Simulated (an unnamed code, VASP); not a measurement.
Two plane-wave programs on P4C

INCAR

```
PREC     = Accurate       # precision mode
ENCUT    = 600            # plane-wave cutoff, eV
EDIFF    = 1E-6           # SCF threshold, eV
ISMEAR   = 0              # smearing method
SIGMA    = 0.1            # smearing width, eV
LREAL    = F              # projectors in reciprocal space
LASPH    = T              # aspherical terms in the spheres
NELM     = 80             # most SCF steps
ALGO     = Normal         # electronic algorithm
ISIF     = 3              # what is computed and relaxed
LWAVE    = F              # write WAVECAR
LCHARG   = F              # write CHGCAR
GGA      = PE             # functional
IBRION   = 2              # ionic algorithm
NSW      = 90             # ionic steps
EDIFFG   = -0.04          # ionic threshold
```

The input KPOINTS:

```
Automatic mesh
0
Gamma
  4 4 6
```

The input POSCAR:

```
P4C
1.0
    3.5467414700     -3.7243247100      0.0000000000
    3.5467414700      3.7243247100      0.0000000000
    0.0000000000      0.0000000000      3.1848655800
P C
4 1
Direct
    0.8105999900      0.1894000100      0.5000000000
    0.1894000100      0.8105999900      0.5000000000
    0.2852000000      0.2852000000      0.0000000000
    0.7148000000      0.7148000000      0.0000000000
    0.0000000000      0.0000000000      0.0000000000
```

Input for the unnamed code:

```yaml
crystal:
  lattice:
    - [3.54674147, -3.72432471, 0.0]
    - [3.54674147, 3.72432471, 0.0]
    - [0.0, 0.0, 3.18486558]
  atoms:
    - { symbol: P, position: [0.81059999, 0.18940001, 0.5] }
    - { symbol: P, position: [0.18940001, 0.81059999, 0.5] }
    - { symbol: P, position: [0.2852, 0.2852, 0.0] }
    - { symbol: P, position: [0.7148, 0.7148, 0.0] }
    - { symbol: C, position: [0.0, 0.0, 0.0] }
basis:
  ecutwfc: 420
kpoints:
  mp_grid: { grid: [4, 4, 6] }
hamiltonian:
  xc: pbe
scf:
  occupations: { method: gaussian, width: 0.1 }
  lower_state_search: "off"
output:
  forces: true
  stress: true
  eigenvalues: true
relax:
  adjacent_minimum: "off"
  f_tol: 0.04
  max_steps: 70
  cell: { stress_tol: 0.4 }
```

Change from the starting cell: species swapped into the OsCl4 type (Cmmm, No. 65).

Alike in both runs: task relaxation of cell and atoms; functional PBE; k mesh 4 × 4 × 6; occupations gaussian, width 0.1 eV; no spin polarisation.

|  | VASP | unnamed code |
| --- | --- | --- |
| version | VASP 6.6.1 | unnamed code |
| potentials or method | VASP PAW PBE potentials, release 64 (P, C) | scalar-relativistic, plane waves, PAW |
| plane-wave cutoff (eV) | 600 | 420 |
| valence electrons in the cell | 24 | 24 |

```csv
,VASP,unnamed code,unnamed code less VASP
"gap on the k mesh at the Fermi level, each at its own relaxed structure (eV)",none,none,-
relaxed volume (Å³/atom),18.90,16.20,-2.699
relaxed length of the cell vector where the two differ most in proportion (Å),3.576,2.933,-0.6430
```

A gap of «none» marks a metal or a gap that the smearing closes. One of these differences is far larger than is usual between the two programs; its cause wasn't traced.

Time and hardware:

- unnamed code: 86 s of wall time on 1 thread of an Intel Xeon at 2.7 GHz, started by `dft run input.yaml --threads 1 --pin off --max-ram 2560MiB --backend cpu --events-out ev --progress --plain --runs-dir out`.

Each run was timed once on a shared host, so it is rough. The unnamed code's time covers its whole relaxation, of 27 steps. The unnamed code was a development build. These times show the scale of the cost.
